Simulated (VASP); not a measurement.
# PtS2 in VASP: a series of runs, part 2 of 2

VASP 6.6.1. The steps go on from the part before.

### 3 Single point, PBE+D3(BJ)

File INCAR:

```
PREC = Accurate ; ENCUT = 400
EDIFF = 1E-6 ; ISMEAR = 0
SIGMA = 0.05 ; LREAL = False
LASPH = True ; NELM = 120
ALGO = Normal ; ISIF = 2
LWAVE = False ; LCHARG = False
LDIPOL = True ; IDIPOL = 3
DIPOL = 0.5 0.5 0.395 ; GGA = PE
IVDW = 12 ; NBANDS = 31
GGA_COMPAT = False ; NELMDL = -8
```

File KPOINTS:

```
Automatic mesh
0
Gamma
  9 9 1
```

File POSCAR:

```
PtS2
1.0
    3.5412332590      0.0000000000      0.0000000000
   -1.7706166295      3.0667979630      0.0000000000
    0.0000000000      0.0000000000     22.4677897728
Pt S
2 4
Direct
    0.0000000000      0.0000000000      0.2555635201
    0.0000000000      1.0000000000      0.5348030425
    0.3333333333      0.6666666667      0.3108403166
    0.6666666667      0.3333333333      0.2002867236
    0.3333333333      1.6666666667      0.5900798390
    0.6666666667      1.3333333333      0.4795262460
```

Potentials or basis: VASP PAW PBE potentials, release 64 (Pt, S).

Launch:

```bash
cat potpaw_PBE.64/Pt/POTCAR potpaw_PBE.64/S/POTCAR > POTCAR
mpirun -np 1 vasp_std > vasp.out
```

OUTCAR:

```text
PREC = Accurate
   ENCUT = 400
   EDIFF = 1E-6
   ISMEAR = 0
   LREAL = False
   LASPH = True
   NELM = 120
   ISIF = 2
   GGA = PE
   IVDW = 12
   NELMDL = -8
 IVDW          = 12

 ion  position               nearest neighbor table
   1  0.000  0.000  0.256-   4 2.39   3 2.39   4 2.39   3 2.39   4 2.39   3 2.39
   2  0.000  0.000  0.535-   5 2.39   6 2.39   5 2.39   6 2.39   5 2.39   6 2.39
   3  0.333  0.667  0.311-   1 2.39   1 2.39   1 2.39
   4  0.667  0.333  0.200-   1 2.39   1 2.39   1 2.39
   5  0.333  0.667  0.590-   2 2.39   2 2.39   2 2.39
   6  0.667  0.333  0.480-   2 2.39   2 2.39   2 2.39

  LATTYP: Found a hexagonal cell.
 ALAT       =     3.5412332590
 C/A-ratio  =     6.3446229405

  Lattice vectors:

 A1 = (   3.5412332590,   0.0000000000,   0.0000000000)
 A2 = (  -1.7706166295,   3.0667979630,   0.0000000000)
 A3 = (   0.0000000000,   0.0000000000,  22.4677897728)

Analysis of symmetry for initial positions (statically):
=====================================================================
 Subroutine PRICEL returns:
 Original cell was already a primitive cell.

 Routine SETGRP: Setting up the symmetry group for a
 hexagonal supercell.

 Subroutine GETGRP returns: Found 12 space group operations
 (whereof  6 operations were pure point group operations)
 out of a pool of 24 trial point group operations.

The static configuration has the point symmetry C_3v.
 The point group associated with its full space group is D_3d.

Analysis of symmetry for dynamics (positions and initial velocities):
=====================================================================
 Subroutine PRICEL returns:
 Original cell was already a primitive cell.

 Routine SETGRP: Setting up the symmetry group for a
 hexagonal supercell.

 Subroutine GETGRP returns: Found 12 space group operations
 (whereof  6 operations were pure point group operations)
 out of a pool of 24 trial point group operations.

The dynamic configuration has the point symmetry C_3v.
 The point group associated with its full space group is D_3d.

 Subroutine INISYM returns: Found 12 space group operations
 (whereof  6 operations are pure point group operations),
 and found     1 'primitive' translations

----------------------------------------------------------------------------------------

                                     Primitive cell

  volume of cell :     244.0057

  direct lattice vectors                    reciprocal lattice vectors
     3.541233259  0.000000000  0.000000000     0.282387498  0.163036498  0.000000000
    -1.770616630  3.066797963  0.000000000     0.000000000  0.326072996  0.000000000
     0.000000000  0.000000000 22.467789773     0.000000000  0.000000000  0.044508161

  length of vectors
     3.541233259  3.541233259 22.467789773     0.326072996  0.326072996  0.044508161

  position of ions in fractional coordinates (direct lattice)
     0.000000000  0.000000000  0.255563520
     0.000000000  0.000000000  0.534803043
     0.333333333  0.666666667  0.310840317
     0.666666667  0.333333333  0.200286724
     0.333333333  0.666666667  0.590079839
     0.666666667  0.333333333  0.479526246

  ion indices of the primitive-cell ions
   primitive index   ion index
                 1           1
                 2           2
[... 46 lines left out ...]
   number of dos      NEDOS =    301   number of ions     NIONS =      6
   total plane-waves  NPLWV =  86400
   dimension x,y,z NGX =    24 NGY =   24 NGZ =  150
   dimension x,y,z NGXF=    48 NGYF=   48 NGZF=  300
   ions per type =               2   4
   NGX,Y,Z   is equivalent  to a cutoff of  11.27, 11.27, 11.10 a.u.
   NGXF,Y,Z  is equivalent  to a cutoff of  22.53, 22.53, 22.20 a.u.
 SYSTEM =  unknown system
   PREC   = accura    normal or accurate (medium, high low for compatibility)
   ISTART =      0    job   : 0-new  1-cont  2-samecut
   ICHARG =      2    charge: 1-file 2-atom 10-const
   ISPIN  =      1    spin polarized calculation?
   LNONCOLLINEAR =      F non collinear calculations
   LSORBIT =      F    spin-orbit coupling
   LASPH  =      T    aspherical Exc in radial PAW
   ENCUT  =  400.0 eV  29.40 Ry    5.42 a.u.   5.77  5.77 36.64*2*pi/ulx,y,z
   NELM   =    120;   NELMIN=  2; NELMDL= -8     # of ELM steps
   EDIFF  = 0.1E-05   stopping-criterion for ELM
   LREAL  =      F    real-space projection
   EDIFFG = 0.1E-04   stopping-criterion for IOM
   NSW    =      0    number of steps for IOM
   IBRION =     -1    ionic relax: 0-MD 1-quasi-New 2-CG
   NFREE  =      0    steps in history (QN), initial steepest desc. (CG)
   ISIF   =      2    stress and relaxation
   ISYM   =      2    0-nonsym 1-usesym 2-fastsym
   POTIM  = 0.5000    time-step for ionic-motion
   TEBEG  =    0.0;   TEEND  =   0.0 temperature during run
   PSTRESS=    0.0 pullay stress
   NELECT =      44.0000    total number of electrons
   NUPDOWN=      -1.0000    fix difference up-down
   EMIN   =  10.00;   EMAX   =-10.00  energy-range for DOS
   EFERMI =   0.00;   METHOD = LEGACY
   ISMEAR =     0;   SIGMA  =   0.05  broadening in eV -4-tet -1-fermi 0-gaus
   EFERMI_NEDOS =   21; number of points for ismear=-14 and -15
   IALGO  =     38    algorithm
   IMIX   =      4    mixing-type and parameters
     AMIX     =   0.40;   BMIX     =  1.00
     AMIX_MAG =   1.60;   BMIX_MAG =  1.00
  volume/ion in A,a.u.               =      40.67       274.44
  Fermi-wavevector in a.u.,A,eV,Ry     =   0.924895  1.747798 11.638839  0.855431
  Thomas-Fermi vector in A             =   2.050690
   LORBIT       =      0    0 simple, 1 ext, 2 COOP (PROOUT), +10 PAW based schemes
   GGA     = PE    functional components
   LHFCALC =     F    Hartree Fock is set to
   AEXX    =    0.0000 exact exchange contribution
   IVDW    =    12    specifies the selected vdW correction
   LEPSILON=     F    determine dielectric tensor
   LRPA    =     F    only Hartree local field effects (RPA)
 non-spin polarized calculation
 Gauss-broadening in eV      SIGMA  =   0.05
  energy-cutoff  :      400.00
  volume of cell :      244.01
 maximum number of plane-waves:      4458
 NGX is ok and might be reduce to    24
   NGX = 11   NGY = 11   NGZ = 73

 dipolmoment           0.000000      0.000000      0.000011 electrons x Angstroem

 number of electron      43.9999985 magnetization

 dipolmoment           0.000000      0.000000     -0.000005 electrons x Angstroem

 Free energy of the ion-electron system (eV)
  ---------------------------------------------------
  ext. energy  EPLUGINS =         0.00000000
  ---------------------------------------------------
  free energy    TOTEN  =       -30.90975106 eV

  energy without entropy =      -30.90975106  energy(sigma->0) =      -30.90975106

 E-fermi :  -0.4714     XC(G=0):  -5.4939

 val. band max:       -0.7228589257   @ k =   0.1111   0.1111   0.0000
 cond. band min:       0.8848103335   @ k =   0.2222   0.0000   0.0000
 fundamental gap:      1.6076692593
 Fermi energy:        -0.4714265641

 k-point     1 :       0.0000    0.0000    0.0000
  band No.  band energies     occupation
      1     -14.8960      2.00000
      2     -14.8771      2.00000
      3     -12.7101      2.00000
      4     -12.6629      2.00000
      5      -6.3882      2.00000
      6      -6.3882      2.00000
[... 397 lines left out ...]
     30       7.8382      0.00000
     31       8.1872      0.00000

------------------------ aborting loop because EDIFF is reached ----------------------------------------

 vacuum level on the upper side and lower side of the slab       (xc-potential included)        -0.141        -0.140

 Edisp (eV)   -1.83953

 E8    (eV) :    -0.7635

  FORCE on cell =-STRESS in cart. coord.  units (eV):
  Direction    XX          YY          ZZ          XY          YZ          ZX
  --------------------------------------------------------------------------------------
  -------------------------------------------------------------------------------------
  Total      -0.46203    -0.46203    -0.86736     0.00000     0.00000     0.00000
  in kB      -3.03375    -3.03375    -5.69518     0.00000     0.00000     0.00000
  external pressure =       -3.92 kB  Pullay stress =        0.00 kB

 VOLUME and BASIS-vectors are now :
 -----------------------------------------------------------------------------
  energy-cutoff  :      400.00
  volume of cell :      244.01
      direct lattice vectors                 reciprocal lattice vectors
     3.541233259  0.000000000  0.000000000     0.282387498  0.163036498  0.000000000
    -1.770616630  3.066797963  0.000000000     0.000000000  0.326072996  0.000000000
     0.000000000  0.000000000 22.467789773     0.000000000  0.000000000  0.044508161

 POSITION                                       TOTAL-FORCE (eV/Angst)
 -----------------------------------------------------------------------------------
      0.00000      0.00000      5.74195        -0.000000     -0.000000      0.059366
      0.00000      0.00000     12.01584        -0.000000      0.000000     -0.059366
     -0.00000      2.04453      6.98389        -0.000000     -0.000000      0.022945
      1.77062      1.02227      4.50000         0.000000      0.000000      0.041460
     -0.00000      2.04453     13.25779        -0.000000      0.000000     -0.041460
      1.77062      1.02227     10.77389         0.000000      0.000000     -0.022945
 -----------------------------------------------------------------------------------
    total drift:                                0.000000      0.000000     -0.000191

  FREE ENERGIE OF THE ION-ELECTRON SYSTEM (eV)
  ---------------------------------------------------
  free  energy   TOTEN  =       -32.7492839720 eV

  energy  without entropy=      -32.7492839720  energy(sigma->0) =      -32.74928397

 vacuum level on the upper side and lower side of the slab         5.316         5.317
```

It took 87 s on 1 thread of Intel Xeon Platinum 8488C (Sapphire Rapids), shared host; peak memory 0.29 GiB.

What came out:

| Item | Value |
| --- | --- |
| Free energy | -32.7493 eV |
| Largest force | 0.059 eV/Å |
| Band gap on the k mesh | 1.61 eV, indirect (least direct gap 1.70 eV) |
| Dispersion energy per atom | -0.307 eV |

Forces on the atoms (eV/Å):
```
Pt   0.000  0.000  0.059
Pt   0.000  0.000 -0.059
S    0.000  0.000  0.023
S    0.000  0.000  0.041
S    0.000  0.000 -0.041
S    0.000  0.000 -0.023
```

Caveat: spin-orbit coupling is left out, which moves the levels of the heavy elements.

### 4 Single point, PBE+D3(BJ)

File INCAR:

```
PREC     = Accurate       # precision mode
ENCUT    = 400            # plane-wave cutoff, eV
EDIFF    = 1E-6           # SCF threshold, eV
ISMEAR   = 0              # smearing method
SIGMA    = 0.05           # smearing width, eV
LREAL    = False          # projectors in reciprocal space
LASPH    = True           # aspherical terms in the spheres
NELM     = 120            # most SCF steps
ALGO     = Normal         # electronic algorithm
ISIF     = 2              # what is computed and relaxed
LWAVE    = False          # write WAVECAR
LCHARG   = False          # write CHGCAR
LDIPOL   = True         
IDIPOL   = 3            
DIPOL    = 0.5 0.5 0.395
GGA      = PE             # functional
IVDW     = 12             # dispersion correction
NBANDS   = 31             # bands
GGA_COMPAT= False        
NELMDL   = -8
```

KPOINTS is that of step 3.

File POSCAR:

```
PtS2
1.0
    3.5412332590      0.0000000000      0.0000000000
   -1.7706166295      3.0667979630      0.0000000000
    0.0000000000      0.0000000000     22.4677897728
Pt S
2 4
Direct
    0.0000000000      0.0000000000      0.2555635201
    0.3333333333      0.6666666667      0.5348030425
    0.3333333333      0.6666666667      0.3108403166
    0.6666666667      0.3333333333      0.2002867236
    0.6666666667      1.3333333333      0.5900798390
    1.0000000000      1.0000000000      0.4795262460
```

Launch:

```bash
cat potpaw_PBE.64/Pt/POTCAR potpaw_PBE.64/S/POTCAR > POTCAR
mpirun -np 1 vasp_std > vasp.out
```

Wall time 78 s (1 thread of Intel Xeon Platinum 8488C (Sapphire Rapids), shared host); peak memory 0.28 GiB.

Results (log left out):

- Free energy: -32.7491 eV
- Largest force: 0.052 eV/Å
- Band gap on the k mesh: 1.61 eV, indirect (least direct gap 1.70 eV)
- Dispersion energy per atom: -0.307 eV

Forces in eV/Å, atoms in the order of the input:
```
Pt   0.000  0.000  0.052
Pt   0.000  0.000 -0.052
S    0.000  0.000  0.026
S    0.000  0.000  0.043
S    0.000  0.000 -0.043
S    0.000  0.000 -0.026
```

Levels at points of the mesh, in eV from the valence-band top:
```tsv
k point	band 19	band 20	band 21	band 22	band 23	band 24	band 25	band 26
(0.00, 0.00, 0.00)	-0.36	-0.36	-0.35	-0.35	3.11	3.11	3.13	3.13
```

Caveat: spin-orbit coupling is left out, which moves the levels of the heavy elements.

### 5 Single point, PBE+D3(BJ)

File INCAR:

```
SYSTEM = PtS2
PREC = Accurate
ENCUT = 400
EDIFF = 1E-6
ISMEAR = 0
SIGMA = 0.05
LREAL = .FALSE.
LASPH = .TRUE.
NELM = 120
ALGO = Normal
ISIF = 2
LWAVE = .FALSE.
LCHARG = .FALSE.
LDIPOL = .TRUE.
IDIPOL = 3
DIPOL = 0.5 0.5 0.395
GGA = PE
IVDW = 12
NBANDS = 31
GGA_COMPAT = .FALSE.
NELMDL = -8
```

File KPOINTS:

```
Automatic mesh
0
G
  9 9 1
  0 0 0
```

File POSCAR:

```
PtS2
1.0
    3.5412332590      0.0000000000      0.0000000000
   -1.7706166295      3.0667979630      0.0000000000
    0.0000000000      0.0000000000     22.4677897728
Pt S
2 4
Direct
    0.0000000000      0.0000000000      0.2555635201
    0.0000000000      1.0000000000      0.5348030425
    0.3333333333      0.6666666667      0.3108403166
    0.6666666667      0.3333333333      0.2002867236
    0.3333333333      1.6666666667      0.5900798390
    0.6666666667      1.3333333333      0.4795262460
```

Potentials or basis: VASP PAW PBE potentials, release 64 (Pt, S).

Launch:

```bash
cat potpaw_PBE.64/Pt/POTCAR potpaw_PBE.64/S/POTCAR > POTCAR
mpirun -np 1 vasp_std > vasp.out
```

OUTCAR:

```text
SYSTEM = PtS2
   PREC = Accurate
   ENCUT = 400
   EDIFF = 1E-6
   ISMEAR = 0
   LREAL = .FALSE.
   LASPH = .TRUE.
   NELM = 120
   ISIF = 2
   GGA = PE
   IVDW = 12
   NELMDL = -8
 IVDW          = 12

 ion  position               nearest neighbor table
   1  0.000  0.000  0.256-   4 2.39   3 2.39   4 2.39   3 2.39   4 2.39   3 2.39
   2  0.000  0.000  0.535-   5 2.39   6 2.39   5 2.39   6 2.39   5 2.39   6 2.39
   3  0.333  0.667  0.311-   1 2.39   1 2.39   1 2.39
   4  0.667  0.333  0.200-   1 2.39   1 2.39   1 2.39
   5  0.333  0.667  0.590-   2 2.39   2 2.39   2 2.39
[... 614 lines left out ...]
  -------------------------------------------------------------------------------------
  Total      -0.46203    -0.46203    -0.86736     0.00000     0.00000     0.00000
  in kB      -3.03375    -3.03375    -5.69518     0.00000     0.00000     0.00000
  external pressure =       -3.92 kB  Pullay stress =        0.00 kB

 VOLUME and BASIS-vectors are now :
 -----------------------------------------------------------------------------
  energy-cutoff  :      400.00
  volume of cell :      244.01
      direct lattice vectors                 reciprocal lattice vectors
     3.541233259  0.000000000  0.000000000     0.282387498  0.163036498  0.000000000
    -1.770616630  3.066797963  0.000000000     0.000000000  0.326072996  0.000000000
     0.000000000  0.000000000 22.467789773     0.000000000  0.000000000  0.044508161

 POSITION                                       TOTAL-FORCE (eV/Angst)
 -----------------------------------------------------------------------------------
      0.00000      0.00000      5.74195        -0.000000     -0.000000      0.059366
      0.00000      0.00000     12.01584        -0.000000      0.000000     -0.059366
     -0.00000      2.04453      6.98389        -0.000000     -0.000000      0.022945
      1.77062      1.02227      4.50000         0.000000      0.000000      0.041460
     -0.00000      2.04453     13.25779        -0.000000      0.000000     -0.041460
      1.77062      1.02227     10.77389         0.000000      0.000000     -0.022945
 -----------------------------------------------------------------------------------
    total drift:                                0.000000      0.000000     -0.000191

  FREE ENERGIE OF THE ION-ELECTRON SYSTEM (eV)
  ---------------------------------------------------
  free  energy   TOTEN  =       -32.7492839720 eV

  energy  without entropy=      -32.7492839720  energy(sigma->0) =      -32.74928397

 vacuum level on the upper side and lower side of the slab         5.316         5.317
```

stdout:

```text
POSCAR found type information on POSCAR PtS
 POSCAR found :  2 types and       6 ions
 scaLAPACK will be used
 LDA part: xc-table for (Slater+PW92), standard interpolation
 POSCAR, INCAR and KPOINTS ok, starting setup
 FFT: planning ... GRIDC
 FFT: planning ... GRID_SOFT
 FFT: planning ... GRID
 WAVECAR not read
 entering main loop
```

Wall time 81 s (1 thread of Intel Xeon Platinum 8488C (Sapphire Rapids), shared host); peak memory 0.29 GiB.

What came out:

```
Free energy                : -32.7493 eV
Largest force              : 0.059 eV/Å
Band gap on the k mesh     : 1.61 eV, indirect (least direct gap 1.70 eV)
Dispersion energy per atom : -0.307 eV
```

Forces in eV/Å, atoms in the order of the input:
```
Pt   0.000  0.000  0.059
Pt   0.000  0.000 -0.059
S    0.000  0.000  0.023
S    0.000  0.000  0.041
S    0.000  0.000 -0.041
S    0.000  0.000 -0.023
```

Caveat: spin-orbit coupling is left out, which moves the levels of the heavy elements.
